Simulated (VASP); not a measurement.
# I (Fmmm) in VASP: a series of runs

Aim: see how the results for I move with the level of theory and the settings. Levels: PBE, revPBE, BLYP. Tasks: single point, relaxation of cell and atoms.

All numbers are computed with VASP 6.6.1; they aren't measurements. Logs are shortened: lines on timing, memory, paths and dates and some standing lists are left out, and cuts for length are marked.

## (1) The cell of the first run

It takes space group Fmmm (No. 69, orthorhombic). Conventional cell: a = 4.384 Å, b = 4.731 Å, c = 7.820 Å, α = 90.00°, β = 90.00°, γ = 90.00°. I (site symmetry mmm) has 4 I at 3.23 Å within 4.2 Å.

## (2) Single point, PBE

Input file INCAR:

```
PREC     = Accurate       # precision mode
ENCUT    = 520            # plane-wave cutoff, eV
EDIFF    = 1E-7           # SCF threshold, eV
ISMEAR   = 0              # smearing method
SIGMA    = 0.012          # smearing width, eV
LREAL    = False          # projectors in reciprocal space
LASPH    = True           # aspherical terms in the spheres
NELM     = 60             # most SCF steps
ALGO     = Normal         # electronic algorithm
ISIF     = 2              # what is computed and relaxed
LWAVE    = False          # write WAVECAR
LCHARG   = False          # write CHGCAR
GGA      = PE             # functional
NBANDS   = 10             # bands
```

Input file KPOINTS:

```
Automatic mesh
0
Gamma
  9 9 9
```

Input file POSCAR:

```
I
1.0
    0.0000000000      2.3656004428      3.9098401324
    2.1922454667      0.0000000000      3.9098401324
    2.1922454667      2.3656004428      0.0000000000
I
1
Direct
    0.0000000000      0.0000000000      0.0000000000
```

Potentials or basis: VASP PAW PBE potentials, release 64 (I).

Run with:

```sh
$ cat potpaw_PBE.64/I/POTCAR > POTCAR
$ mpirun -np 1 vasp_std > vasp.out
```

OUTCAR:

```text
PREC = Accurate
   ENCUT = 520
   EDIFF = 1E-7
   ISMEAR = 0
   LREAL = False
   LASPH = True
   NELM = 60
   ISIF = 2
   GGA = PE

 ion  position               nearest neighbor table
   1  0.000  0.000  0.000-

  LATTYP: Found a face centered orthorhombic cell.
 ALAT       =     4.3844909334
 B/A-ratio  =     1.0790764441
 C/A-ratio  =     1.7834864717

  Lattice vectors:

 A1 = (   0.0000000000,   2.3656004428,   3.9098401324)
 A2 = (   2.1922454667,   0.0000000000,   3.9098401324)
 A3 = (   2.1922454667,   2.3656004428,   0.0000000000)

Analysis of symmetry for initial positions (statically):
=====================================================================
 Subroutine PRICEL returns:
 Original cell was already a primitive cell.

 Routine SETGRP: Setting up the symmetry group for a
 face centered orthorhombic supercell.

 Subroutine GETGRP returns: Found  8 space group operations
 (whereof  8 operations were pure point group operations)
 out of a pool of  8 trial point group operations.

The static configuration has the point symmetry D_2h.

Analysis of symmetry for dynamics (positions and initial velocities):
=====================================================================
 Subroutine PRICEL returns:
 Original cell was already a primitive cell.

 Routine SETGRP: Setting up the symmetry group for a
 face centered orthorhombic supercell.

 Subroutine GETGRP returns: Found  8 space group operations
 (whereof  8 operations were pure point group operations)
 out of a pool of  8 trial point group operations.

The dynamic configuration has the point symmetry D_2h.

 Subroutine INISYM returns: Found  8 space group operations
 (whereof  8 operations are pure point group operations),
 and found     1 'primitive' translations

----------------------------------------------------------------------------------------

                                     Primitive cell

  volume of cell :      40.5527

  direct lattice vectors                    reciprocal lattice vectors
     0.000000000  2.365600443  3.909840132    -0.228076649  0.211362828  0.127882467
     2.192245467  0.000000000  3.909840132     0.228076649 -0.211362828  0.127882467
     2.192245467  2.365600443  0.000000000     0.228076649  0.211362828 -0.127882467

  length of vectors
     4.569782852  4.482498193  3.225214046     0.336224818  0.336224818  0.336224818

  position of ions in fractional coordinates (direct lattice)
     0.000000000  0.000000000  0.000000000

  ion indices of the primitive-cell ions
   primitive index   ion index
                 1           1

----------------------------------------------------------------------------------------

 KPOINTS: Automatic mesh

Automatic generation of k-mesh.
 Grid dimensions read from file:
 generate k-points for:    9    9    9

 Generating k-lattice:

  Cartesian coordinates                     Fractional coordinates (reciprocal lattice)
    -0.025341850  0.023484759  0.014209163     0.111111111  0.000000000  0.000000000
     0.025341850 -0.023484759  0.014209163     0.000000000  0.111111111  0.000000000
     0.025341850  0.023484759 -0.014209163     0.000000000  0.000000000  0.111111111

  Length of vectors
     0.037358313  0.037358313  0.037358313

  Shift w.r.t. Gamma in fractional coordinates (k-lattice)
     0.000000000  0.000000000  0.000000000

 Subroutine IBZKPT returns following result:
 ===========================================

 Found    125 irreducible k-points:

 Following reciprocal coordinates:
            Coordinates               Weight
  0.000000  0.000000  0.000000      1.000000
  0.111111  0.000000  0.000000      8.000000
  0.222222  0.000000  0.000000      8.000000
  0.333333  0.000000  0.000000      8.000000
  0.444444  0.000000  0.000000      8.000000
  0.111111  0.111111  0.000000      2.000000
[... 16 lines left out ...]
 -0.333333  0.333333 -0.000000      4.000000
  0.444444  0.444444  0.000000      2.000000
 [... further k-points ...]
   k-points           NKPTS =    125   k-points in BZ     NKDIM =    125   number of bands    NBANDS=     10
   number of dos      NEDOS =    301   number of ions     NIONS =      1
   total plane-waves  NPLWV =  31104
   dimension x,y,z NGX =    36 NGY =   36 NGZ =   24
   dimension x,y,z NGXF=    72 NGYF=   72 NGZF=   48
   ions per type =               1
   NGX,Y,Z   is equivalent  to a cutoff of  13.10, 13.35, 12.37 a.u.
   NGXF,Y,Z  is equivalent  to a cutoff of  26.19, 26.70, 24.74 a.u.
 SYSTEM =  unknown system
   PREC   = accura    normal or accurate (medium, high low for compatibility)
   ISTART =      0    job   : 0-new  1-cont  2-samecut
   ICHARG =      2    charge: 1-file 2-atom 10-const
   ISPIN  =      1    spin polarized calculation?
   LNONCOLLINEAR =      F non collinear calculations
   LSORBIT =      F    spin-orbit coupling
   LASPH  =      T    aspherical Exc in radial PAW
   ENCUT  =  520.0 eV  38.22 Ry    6.18 a.u.   8.50  8.33  6.00*2*pi/ulx,y,z
   NELM   =     60;   NELMIN=  2; NELMDL= -5     # of ELM steps
   EDIFF  = 0.1E-06   stopping-criterion for ELM
   LREAL  =      F    real-space projection
   EDIFFG = 0.1E-05   stopping-criterion for IOM
   NSW    =      0    number of steps for IOM
   IBRION =     -1    ionic relax: 0-MD 1-quasi-New 2-CG
   NFREE  =      0    steps in history (QN), initial steepest desc. (CG)
   ISIF   =      2    stress and relaxation
   ISYM   =      2    0-nonsym 1-usesym 2-fastsym
   POTIM  = 0.5000    time-step for ionic-motion
   TEBEG  =    0.0;   TEEND  =   0.0 temperature during run
   PSTRESS=    0.0 pullay stress
   NELECT =       7.0000    total number of electrons
   NUPDOWN=      -1.0000    fix difference up-down
   EMIN   =  10.00;   EMAX   =-10.00  energy-range for DOS
   EFERMI =   0.00;   METHOD = LEGACY
   ISMEAR =     0;   SIGMA  =   0.01  broadening in eV -4-tet -1-fermi 0-gaus
   EFERMI_NEDOS =   21; number of points for ismear=-14 and -15
   IALGO  =     38    algorithm
   IMIX   =      4    mixing-type and parameters
     AMIX     =   0.40;   BMIX     =  1.00
     AMIX_MAG =   1.60;   BMIX_MAG =  1.00
  volume/ion in A,a.u.               =      40.55       273.66
  Fermi-wavevector in a.u.,A,eV,Ry     =   0.911523  1.722529 11.304731  0.830874
  Thomas-Fermi vector in A             =   2.035812
   LORBIT       =      0    0 simple, 1 ext, 2 COOP (PROOUT), +10 PAW based schemes
   GGA     = PE    functional components
   LHFCALC =     F    Hartree Fock is set to
   AEXX    =    0.0000 exact exchange contribution
   IVDW    =     0    specifies the selected vdW correction
   LEPSILON=     F    determine dielectric tensor
   LRPA    =     F    only Hartree local field effects (RPA)
 non-spin polarized calculation
 Gauss-broadening in eV      SIGMA  =   0.01
  energy-cutoff  :      520.00
  volume of cell :       40.55
 maximum number of plane-waves:      1109
 NGX is ok and might be reduce to    36

 number of electron       7.0000000 magnetization

 Free energy of the ion-electron system (eV)
  ---------------------------------------------------
  ext. energy  EPLUGINS =         0.00000000
  ---------------------------------------------------
  free energy    TOTEN  =        -1.38908860 eV

  energy without entropy =       -1.38900952  energy(sigma->0) =       -1.38904906

 E-fermi :   3.4930     XC(G=0):  -8.2598

 val. band max:        3.4762966899   @ k =   0.4444   0.3333   0.1111
 cond. band min:       3.4940567393   @ k =  -0.2222   0.0000   0.1111
 fundamental gap:      0.0177600494
 Fermi energy:         3.4929860845

 k-point     1 :       0.0000    0.0000    0.0000
  band No.  band energies     occupation
      1     -10.3837      2.00000
      2       1.5530      2.00000
      3       4.2730      0.00000
      4       4.5465      0.00000
      5       8.0361      0.00000
      6      10.9728      0.00000
      7      11.7009      0.00000
      8      15.6110      0.00000
      9      15.9271      0.00000
     10      15.9288      0.00000

 k-point     2 :       0.1111    0.0000    0.0000
  band No.  band energies     occupation
      1     -10.2526      2.00000
      2       1.5497      2.00000
      3       3.2979      2.00000
      4       4.5031      0.00000
      5       8.3987      0.00000
      6      11.3600      0.00000
      7      12.7353      0.00000
      8      13.4643      0.00000
      9      15.9172      0.00000
     10      16.6177      0.00000

 k-point     3 :       0.2222    0.0000    0.0000
  band No.  band energies     occupation
      1      -9.8864      2.00000
      2       1.2216      2.00000
      3       1.6737      2.00000
      4       4.7115      0.00000
      5       9.1320      0.00000
      6      11.5837      0.00000
      7      11.7870      0.00000
      8      15.4237      0.00000
      9      16.3478      0.00000
     10      17.0562      0.00000

 k-point     4 :       0.3333    0.0000    0.0000
  band No.  band energies     occupation
      1      -9.3880      2.00000
      2      -0.4917      2.00000
      3       1.6835      2.00000
      4       4.9828      0.00000
      5       8.9822      0.00000
      6      11.8404      0.00000
      7      12.2069      0.00000
      8      15.5815      0.00000
      9      17.0841      0.00000
     10      17.6721      0.00000
[... 222 lines left out ...]
 k-point    22 :      -0.4444    0.3333   -0.0000
  band No.  band energies     occupation
      1      -9.6983      2.00000
      2       0.0310      2.00000
      3       1.1376      2.00000
      4       4.5585      0.00000
      5      11.1896      0.00000
      6      12.2023      0.00000
      7      14.4519      0.00000
      8      16.7502      0.00000
      9      17.2247      0.00000
     10      17.5318      0.00000

 k-point    23 :      -0.3333    0.3333   -0.0000
  band No.  band energies     occupation
      1      -9.2609      2.00000
      2      -0.5828      2.00000
      3       0.6170      2.00000
      4       4.8856      0.00000
      5      10.8554      0.00000
      6      11.7810      0.00000
      7      13.9338      0.00000
      8      15.8754      0.00000
      9      17.7408      0.00000
     10      18.0819      0.00000

 k-point    24 :       0.4444    0.4444    0.0000
  band No.  band energies     occupation
      1     -10.1433      2.00000
      2      -0.5177      2.00000
      3       4.0564      0.00000
      4       4.3500      0.00000
      5      10.4656      0.00000
      6      10.8053      0.00000
      7      13.8618      0.00000
      8      18.2933      0.00000
      9      18.3767      0.00000
     10      18.5667      0.00000

 [... further k-points ...]

------------------------ aborting loop because EDIFF is reached ----------------------------------------

  FORCE on cell =-STRESS in cart. coord.  units (eV):
  Direction    XX          YY          ZZ          XY          YZ          ZX
  --------------------------------------------------------------------------------------
  -------------------------------------------------------------------------------------
  Total        0.0998799      0.0185044      0.1921690      0.0000000      0.0000000      0.0000000
  in kB        3.9461087      0.7310833      7.5923192      0.0000000      0.0000000      0.0000000
  external PRESSURE =       4.0898370 kB  Pullay stress =       0.0000000 kB

 VOLUME and BASIS-vectors are now :
 -----------------------------------------------------------------------------
  energy-cutoff  :      520.00
  volume of cell :       40.55
      direct lattice vectors                 reciprocal lattice vectors
     0.000000000  2.365600443  3.909840132    -0.228076649  0.211362828  0.127882467
     2.192245467  0.000000000  3.909840132     0.228076649 -0.211362828  0.127882467
     2.192245467  2.365600443  0.000000000     0.228076649  0.211362828 -0.127882467

 POSITION                                       TOTAL-FORCE (eV/Angst)
 -----------------------------------------------------------------------------------
      0.00000      0.00000      0.00000        -0.000000     -0.000000      0.000000
 -----------------------------------------------------------------------------------
    total drift:                                0.000000      0.000000     -0.000000

  FREE ENERGIE OF THE ION-ELECTRON SYSTEM (eV)
  ---------------------------------------------------
  free  energy   TOTEN  =        -1.3890885995 eV

  energy  without entropy=       -1.3890095194  energy(sigma->0) =       -1.38904906
```

Run time: 38 s. Hardware: 1 thread of Oxide Virtual Turin-like, shared host; peak memory 0.17 GiB.

Results:

```yaml
Free_energy: -1.3891 eV
Pressure: 0.4 GPa
Band_gap_on_the_k_mesh: zero (an odd number of electrons rules out a gap without spin polarisation)
```

Stress tensor (GPa, compression positive):
```
0.39 0.00 0.00
0.00 0.07 0.00
0.00 0.00 0.76
```

Caveat: spin-orbit coupling is left out, which moves the levels of the heavy elements; an odd number of electrons without spin polarisation forces a metal; a magnetic or distorted state may lie lower.

[end of part 1 of 2]

The gap in the log of VASP goes by the Fermi energy; the results here count the filled bands.